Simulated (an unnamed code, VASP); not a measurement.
## Two plane-wave programs on Be4Se3

File INCAR:

```
ALGO = Normal ; EDIFF = 1E-7
EDIFFG = -0.08 ; ENCUT = 600
GGA = PE ; IBRION = 2
ISIF = 3 ; ISMEAR = 0
LASPH = T ; LCHARG = F
LREAL = F ; LWAVE = F
NELM = 60 ; NSW = 36
PREC = Accurate ; SIGMA = 0.2
```

File KPOINTS:

```
k-points
0
Gamma
  3 3 3
```

The input POSCAR:

```
Be4Se3
1.0
    3.4455671200      1.9892991100      3.2254067500
   -3.4455671200      1.9892991100      3.2254067500
    0.0000000000     -3.9785982100      3.2254067500
Be Se
4 3
Direct
    0.0000000000      0.0000000000      0.0000000000
    0.5000000000      0.5000000000      0.0000000000
    0.0000000000      0.5000000000      0.5000000000
    0.5000000000      0.0000000000      0.5000000000
    0.0000000000      0.0000000000      0.5000000000
    0.5000000000      0.0000000000      0.0000000000
    0.0000000000      0.5000000000      0.0000000000
```

Input for the unnamed code:

```yaml
crystal:
  lattice:
    - [3.44556712, 1.98929911, 3.22540675]
    - [-3.44556712, 1.98929911, 3.22540675]
    - [0.0, -3.97859821, 3.22540675]
  atoms:
    - { symbol: Be, position: [0.0, 0.0, 0.0] }
    - { symbol: Be, position: [0.5, 0.5, 0.0] }
    - { symbol: Be, position: [0.0, 0.5, 0.5] }
    - { symbol: Be, position: [0.5, 0.0, 0.5] }
    - { symbol: Se, position: [0.0, 0.0, 0.5] }
    - { symbol: Se, position: [0.5, 0.0, 0.0] }
    - { symbol: Se, position: [0.0, 0.5, 0.0] }
basis:
  ecutwfc: 420
kpoints:
  mp_grid: { grid: [3, 3, 3] }
hamiltonian:
  xc: pbe
scf:
  occupations: { method: gaussian, width: 0.2 }
  lower_state_search: "off"
output:
  forces: true
  stress: true
  eigenvalues: true
relax:
  adjacent_minimum: "off"
  f_tol: 0.08
  max_steps: 16
  cell: { stress_tol: 0.8 }
```

Alike in both runs: task relaxation of cell and atoms; functional PBE; k mesh 3 × 3 × 3; occupations gaussian, width 0.2 eV; no spin polarisation.

|  | VASP | unnamed code |
| --- | --- | --- |
| version | VASP 6.6.1 | unnamed code |
| potentials or method | VASP PAW PBE potentials, release 64 (Be, Se), cutoff 600 eV | scalar-relativistic, plane waves, PAW |
| valence electrons in the cell | 26 | 56 |

```tsv
	VASP	unnamed code	unnamed code less VASP
gap on the k mesh at the Fermi level, each at its own relaxed structure (eV)	0.32	0.32	-0.004
relaxed volume (Å³/atom)	15.47	15.49	+0.015
relaxed cell length with the largest relative difference (Å)	4.767	4.768	+0.0016
```

VASP's potentials hold 26 valence electrons a cell and the unnamed code's 56, so a difference there can come from the potentials and not from the codes.

Noted on VASP's run: the volume moved by over 15 %.

How long it took:

|  | unnamed code | VASP |
| --- | --- | --- |
| wall time | 11 s | not given |
| run on | 1 thread | 1 core |
| processor | Intel Xeon Platinum 8259CL (Skylake/Cascade Lake) | Intel Xeon 6975P-C (Granite Rapids) |
| launch command | `dft run input.yaml --threads 1 --pin off --max-ram 2560MiB --backend cpu --events-out ev --progress --plain --runs-dir out` | `mpirun -np 1 vasp_std > vasp.out` |

Each time is that of a single run on a shared host, so it is rough. The unnamed code's time covers its whole relaxation, of 5 steps. The unnamed code was a development build. These times show the scale of the cost.
